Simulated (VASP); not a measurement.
# CaO (Fm-3m) in VASP: a series of runs

CaO is run at these levels: PBEsol, HSE06; tasks: single point, relaxation of volume and atoms at fixed shape.

Program: VASP 6.6.1. These are calculated values, not measurements. Logs are shortened: lines on timing, memory, paths and dates and some standing lists are left out, and cuts for length are marked.

### 1 The cell of the first run

It takes space group Fm-3m (No. 225, cubic). The conventional cell has a = 4.752 Å, b = 4.752 Å, c = 4.752 Å, α = 90.00°, β = 90.00°, γ = 90.00°. O (site symmetry m-3m) has 6 Ca at 2.38 Å within 3.1 Å. Ca (site symmetry m-3m) has 6 O at 2.38 Å within 3.1 Å.

### 2 Single point, PBEsol

File INCAR:

```
SYSTEM = CaO
ALGO = Normal ; EDIFF = 1E-6
ENCUT = 520 ; GGA = PS
ISIF = 2 ; ISMEAR = -1
LASPH = .TRUE. ; LCHARG = .FALSE.
LREAL = Auto ; LWAVE = .FALSE.
NBANDS = 294 ; NELM = 60
PREC = Accurate ; SIGMA = 0.05
```

File KPOINTS:

```
Automatic mesh
0
Gamma
  1 1 1
  0.5 0.5 0.5
```

File POSCAR:

```
CaO
1.0
    9.5037048144      0.0000000000      0.0000000000
    0.0000000000      9.5037048144      0.0000000000
    0.0000000000      0.0000000000      9.5037048144
O Ca
32 32
Direct
    0.2500000000      0.0000000000      0.0000000000
    0.2500000000      0.0000000000      0.5000000000
    0.2500000000      0.5000000000      0.0000000000
    0.2500000000      0.5000000000      0.5000000000
    0.7500000000      0.0000000000      0.0000000000
    0.7500000000      0.0000000000      0.5000000000
    0.7500000000      0.5000000000      0.0000000000
    0.7500000000      0.5000000000      0.5000000000
    0.0000000000      0.2500000000      0.0000000000
    0.0000000000      0.2500000000      0.5000000000
    0.0000000000      0.7500000000      0.0000000000
    0.0000000000      0.7500000000      0.5000000000
    0.5000000000      0.2500000000      0.0000000000
    0.5000000000      0.2500000000      0.5000000000
    0.5000000000      0.7500000000      0.0000000000
    0.5000000000      0.7500000000      0.5000000000
    0.0000000000      0.0000000000      0.2500000000
    0.0000000000      0.0000000000      0.7500000000
    0.0000000000      0.5000000000      0.2500000000
    0.0000000000      0.5000000000      0.7500000000
    0.5000000000      0.0000000000      0.2500000000
    0.5000000000      0.0000000000      0.7500000000
    0.5000000000      0.5000000000      0.2500000000
    0.5000000000      0.5000000000      0.7500000000
    0.2500000000      0.2500000000      0.2500000000
    0.2500000000      0.2500000000      0.7500000000
    0.2500000000      0.7500000000      0.2500000000
    0.2500000000      0.7500000000      0.7500000000
    0.7500000000      0.2500000000      0.2500000000
    0.7500000000      0.2500000000      0.7500000000
    0.7500000000      0.7500000000      0.2500000000
    0.7500000000      0.7500000000      0.7500000000
    0.0000000000      0.0000000000      0.0000000000
    0.0000000000      0.0000000000      0.5000000000
    0.0000000000      0.5000000000      0.0000000000
    0.0000000000      0.5000000000      0.5000000000
    0.5000000000      0.0000000000      0.0000000000
    0.5000000000      0.0000000000      0.5000000000
    0.5000000000      0.5000000000      0.0000000000
    0.5000000000      0.5000000000      0.5000000000
    0.2500000000      0.2500000000      0.0000000000
    0.2500000000      0.2500000000      0.5000000000
    0.2500000000      0.7500000000      0.0000000000
    0.2500000000      0.7500000000      0.5000000000
    0.7500000000      0.2500000000      0.0000000000
    0.7500000000      0.2500000000      0.5000000000
    0.7500000000      0.7500000000      0.0000000000
    0.7500000000      0.7500000000      0.5000000000
    0.2500000000      0.0000000000      0.2500000000
    0.2500000000      0.0000000000      0.7500000000
    0.2500000000      0.5000000000      0.2500000000
    0.2500000000      0.5000000000      0.7500000000
    0.7500000000      0.0000000000      0.2500000000
    0.7500000000      0.0000000000      0.7500000000
    0.7500000000      0.5000000000      0.2500000000
    0.7500000000      0.5000000000      0.7500000000
    0.0000000000      0.2500000000      0.2500000000
    0.0000000000      0.2500000000      0.7500000000
    0.0000000000      0.7500000000      0.2500000000
    0.0000000000      0.7500000000      0.7500000000
    0.5000000000      0.2500000000      0.2500000000
    0.5000000000      0.2500000000      0.7500000000
    0.5000000000      0.7500000000      0.2500000000
    0.5000000000      0.7500000000      0.7500000000
```

Potentials or basis: VASP PAW PBE potentials, release 64 (O, Ca_sv).

Started as:

```console
> cat potpaw_PBE.64/O/POTCAR potpaw_PBE.64/Ca_sv/POTCAR > POTCAR
> mpirun -np 1 vasp_std > vasp.out
```

OUTCAR:

```text
SYSTEM = CaO
   EDIFF = 1E-6
   ENCUT = 520
   GGA = PS
   ISIF = 2
   ISMEAR = -1
   LASPH = .TRUE.
   LREAL = Auto
   NELM = 60
   PREC = Accurate

 ion  position               nearest neighbor table
   1  0.250  0.000  0.000-  33 2.38  37 2.38  41 2.38  43 2.38  49 2.38  50 2.38
   2  0.250  0.000  0.500-  34 2.38  38 2.38  42 2.38  44 2.38  49 2.38  50 2.38
   3  0.250  0.500  0.000-  35 2.38  39 2.38  41 2.38  43 2.38  51 2.38  52 2.38
   4  0.250  0.500  0.500-  36 2.38  40 2.38  42 2.38  44 2.38  51 2.38  52 2.38
   5  0.750  0.000  0.000-  33 2.38  37 2.38  45 2.38  47 2.38  53 2.38  54 2.38
   6  0.750  0.000  0.500-  34 2.38  38 2.38  46 2.38  48 2.38  53 2.38  54 2.38
[... 56 lines left out ...]
  63  0.500  0.750  0.250-  15 2.38  16 2.38  21 2.38  23 2.38  27 2.38  31 2.38
  64  0.500  0.750  0.750-  15 2.38  16 2.38  22 2.38  24 2.38  28 2.38  32 2.38

  LATTYP: Found a simple cubic cell.
 ALAT       =     9.5037048144

  Lattice vectors:

 A1 = (   9.5037048144,   0.0000000000,   0.0000000000)
 A2 = (   0.0000000000,   9.5037048144,   0.0000000000)
 A3 = (   0.0000000000,   0.0000000000,   9.5037048144)

Analysis of symmetry for initial positions (statically):
=====================================================================
 Subroutine PRICEL returns following result:

  LATTYP: Found a face centered cubic cell.
 ALAT       =     4.7518524072

  Lattice vectors:

 A1 = (   2.3759262036,  -2.3759262036,   0.0000000000)
 A2 = (   2.3759262036,   0.0000000000,   2.3759262036)
 A3 = (   0.0000000000,  -2.3759262036,   2.3759262036)

  32 primitive cells build up your supercell.

 Routine SETGRP: Setting up the symmetry group for a
 simple cubic supercell.

 Subroutine GETGRP returns: Found 48 space group operations
 (whereof 48 operations were pure point group operations)
 out of a pool of 48 trial point group operations.

The static configuration has the point symmetry O_h .

Analysis of symmetry for dynamics (positions and initial velocities):
=====================================================================
 Subroutine PRICEL returns following result:

  LATTYP: Found a face centered cubic cell.
 ALAT       =     4.7518524072

  Lattice vectors:

 A1 = (   2.3759262036,  -2.3759262036,   0.0000000000)
 A2 = (   2.3759262036,   0.0000000000,   2.3759262036)
 A3 = (   0.0000000000,  -2.3759262036,   2.3759262036)

  32 primitive cells build up your supercell.

 Routine SETGRP: Setting up the symmetry group for a
 simple cubic supercell.

 Subroutine GETGRP returns: Found 48 space group operations
 (whereof 48 operations were pure point group operations)
 out of a pool of 48 trial point group operations.

The dynamic configuration has the point symmetry O_h .

 Subroutine INISYM returns: Found 48 space group operations
 (whereof 48 operations are pure point group operations),
 and found    32 'primitive' translations

----------------------------------------------------------------------------------------

                                     Primitive cell

  volume of cell :      26.8243

  direct lattice vectors                    reciprocal lattice vectors
     2.375926204 -2.375926204  0.000000000     0.210444247 -0.210444247 -0.210444247
     2.375926204  0.000000000  2.375926204     0.210444247  0.210444247  0.210444247
     0.000000000 -2.375926204  2.375926204    -0.210444247 -0.210444247  0.210444247

  length of vectors
     3.360067060  3.360067060  3.360067060     0.364500127  0.364500127  0.364500127

  position of ions in fractional coordinates (direct lattice)
     0.500000000  0.500000000  0.500000000
     0.000000000  0.000000000  0.000000000

  ion indices of the primitive-cell ions
   primitive index   ion index
                 1           1
                 2          33

----------------------------------------------------------------------------------------

 KPOINTS: Automatic mesh

Automatic generation of k-mesh.
 Grid dimensions read from file:
 generate k-points for:    1    1    1

 Generating k-lattice:

  Cartesian coordinates                     Fractional coordinates (reciprocal lattice)
     0.105222123  0.000000000  0.000000000     1.000000000  0.000000000  0.000000000
     0.000000000  0.105222123  0.000000000     0.000000000  1.000000000  0.000000000
     0.000000000  0.000000000  0.105222123     0.000000000  0.000000000  1.000000000

  Length of vectors
     0.105222123  0.105222123  0.105222123

  Shift w.r.t. Gamma in fractional coordinates (k-lattice)
     0.500000000  0.500000000  0.500000000

 Subroutine IBZKPT returns following result:
 ===========================================

 Found      1 irreducible k-points:

 Following reciprocal coordinates:
            Coordinates               Weight
  0.500000  0.500000  0.500000      1.000000
   k-points           NKPTS =      1   k-points in BZ     NKDIM =      1   number of bands    NBANDS=    294
   number of dos      NEDOS =    301   number of ions     NIONS =     64
   total plane-waves  NPLWV = 373248
   dimension x,y,z NGX =    72 NGY =   72 NGZ =   72
   dimension x,y,z NGXF=   144 NGYF=  144 NGZF=  144
   ions per type =              32  32
   NGX,Y,Z   is equivalent  to a cutoff of  12.59, 12.59, 12.59 a.u.
   NGXF,Y,Z  is equivalent  to a cutoff of  25.19, 25.19, 25.19 a.u.
 SYSTEM =  CaO
   PREC   = accura    normal or accurate (medium, high low for compatibility)
   ISTART =      0    job   : 0-new  1-cont  2-samecut
   ICHARG =      2    charge: 1-file 2-atom 10-const
   ISPIN  =      1    spin polarized calculation?
   LNONCOLLINEAR =      F non collinear calculations
   LSORBIT =      F    spin-orbit coupling
   LASPH  =      T    aspherical Exc in radial PAW
   ENCUT  =  520.0 eV  38.22 Ry    6.18 a.u.  17.67 17.67 17.67*2*pi/ulx,y,z
   NELM   =     60;   NELMIN=  2; NELMDL= -5     # of ELM steps
   EDIFF  = 0.1E-05   stopping-criterion for ELM
   LREAL  =      T    real-space projection
   EDIFFG = 0.1E-04   stopping-criterion for IOM
   NSW    =      0    number of steps for IOM
   IBRION =     -1    ionic relax: 0-MD 1-quasi-New 2-CG
   NFREE  =      0    steps in history (QN), initial steepest desc. (CG)
   ISIF   =      2    stress and relaxation
   ISYM   =      2    0-nonsym 1-usesym 2-fastsym
   POTIM  = 0.5000    time-step for ionic-motion
   TEBEG  =    0.0;   TEEND  =   0.0 temperature during run
   PSTRESS=    0.0 pullay stress
   NELECT =     512.0000    total number of electrons
   NUPDOWN=      -1.0000    fix difference up-down
   EMIN   =  10.00;   EMAX   =-10.00  energy-range for DOS
   EFERMI =   0.00;   METHOD = LEGACY
   ISMEAR =    -1;   SIGMA  =   0.05  broadening in eV -4-tet -1-fermi 0-gaus
   EFERMI_NEDOS =   21; number of points for ismear=-14 and -15
   IALGO  =     38    algorithm
   IMIX   =      4    mixing-type and parameters
     AMIX     =   0.40;   BMIX     =  1.00
     AMIX_MAG =   1.60;   BMIX_MAG =  1.00
  volume/ion in A,a.u.               =      13.41        90.51
  Fermi-wavevector in a.u.,A,eV,Ry     =   1.378072  2.604178 25.838582  1.899082
  Thomas-Fermi vector in A             =   2.503167
   LORBIT       =      0    0 simple, 1 ext, 2 COOP (PROOUT), +10 PAW based schemes
   GGA     = PS    functional components
   LHFCALC =     F    Hartree Fock is set to
   AEXX    =    0.0000 exact exchange contribution
   IVDW    =     0    specifies the selected vdW correction
   LEPSILON=     F    determine dielectric tensor
   LRPA    =     F    only Hartree local field effects (RPA)
 non-spin polarized calculation
  energy-cutoff  :      520.00
  volume of cell :      858.38
 maximum number of plane-waves:     22880
 NGX is ok and might be reduce to    72

 number of electron     511.9999727 magnetization

 Free energy of the ion-electron system (eV)
  ---------------------------------------------------
  ext. energy  EPLUGINS =         0.00000000
  ---------------------------------------------------
  free energy    TOTEN  =      -431.78002453 eV

  energy without entropy =     -431.78002453  energy(sigma->0) =     -431.78002453

 E-fermi :   3.0435     XC(G=0): -10.9081

 val. band max:        1.6406661307   @ k =   0.5000   0.5000   0.5000
 cond. band min:       7.7281710844   @ k =   0.5000   0.5000   0.5000
 fundamental gap:      6.0875049537
 Fermi energy:         3.0435233555

 k-point     1 :       0.5000    0.5000    0.5000
  band No.  band energies     occupation
      1     -34.7776      2.00000
      2     -34.7776      2.00000
      3     -34.7776      2.00000
      4     -34.7776      2.00000
      5     -34.7776      2.00000
      6     -34.7776      2.00000
[... 260 lines left out ...]
    267       7.7282      0.00000
    268       7.7282      0.00000
 [bands above 268 left out]

------------------------ aborting loop because EDIFF is reached ----------------------------------------

  FORCE on cell =-STRESS in cart. coord.  units (eV):
  Direction    XX          YY          ZZ          XY          YZ          ZX
  --------------------------------------------------------------------------------------
  -------------------------------------------------------------------------------------
  Total        3.6001296      3.6001296      3.6001296      0.0000000     -0.0000000     -0.0000000
  in kB        6.7197002      6.7197002      6.7197002      0.0000000     -0.0000000     -0.0000000
  external PRESSURE =       6.7197002 kB  Pullay stress =       0.0000000 kB

 VOLUME and BASIS-vectors are now :
 -----------------------------------------------------------------------------
  energy-cutoff  :      520.00
  volume of cell :      858.38
      direct lattice vectors                 reciprocal lattice vectors
     9.503704814  0.000000000  0.000000000     0.105222123  0.000000000  0.000000000
     0.000000000  9.503704814  0.000000000     0.000000000  0.105222123  0.000000000
     0.000000000  0.000000000  9.503704814     0.000000000  0.000000000  0.105222123

 POSITION                                       TOTAL-FORCE (eV/Angst)
 -----------------------------------------------------------------------------------
      2.37593      0.00000      0.00000        -0.000000     -0.000000     -0.000000
      2.37593      0.00000      4.75185        -0.000000     -0.000000     -0.000000
      2.37593      4.75185      0.00000        -0.000000      0.000000     -0.000000
      2.37593      4.75185      4.75185         0.000000      0.000000     -0.000000
      7.12778      0.00000      0.00000         0.000000      0.000000      0.000000
      7.12778      0.00000      4.75185         0.000000      0.000000     -0.000000
[... 56 lines left out ...]
      4.75185      7.12778      2.37593         0.000000      0.000000      0.000000
      4.75185      7.12778      7.12778         0.000000     -0.000000      0.000000
 -----------------------------------------------------------------------------------
    total drift:                                0.000000      0.000000      0.000000

  FREE ENERGIE OF THE ION-ELECTRON SYSTEM (eV)
  ---------------------------------------------------
  free  energy   TOTEN  =      -431.7800245309 eV

  energy  without entropy=     -431.7800245309  energy(sigma->0) =     -431.78002453
```

Wall time 9.7 min (1 thread of AMD EPYC 7R13 (Zen 3), shared host); peak memory 0.79 GiB.

What came out:

```
Free energy            : -431.7800 eV
Pressure               : 0.7 GPa
Band gap on the k mesh : 6.09 eV
```

Caveat: the k points lie up to 0.66 Å⁻¹ apart; the PAW data sets were made with another functional, which shifts forces and pressure a little; a shifted mesh leaves out Γ, where band edges can lie.

(Part 1 of 2 ends here.)
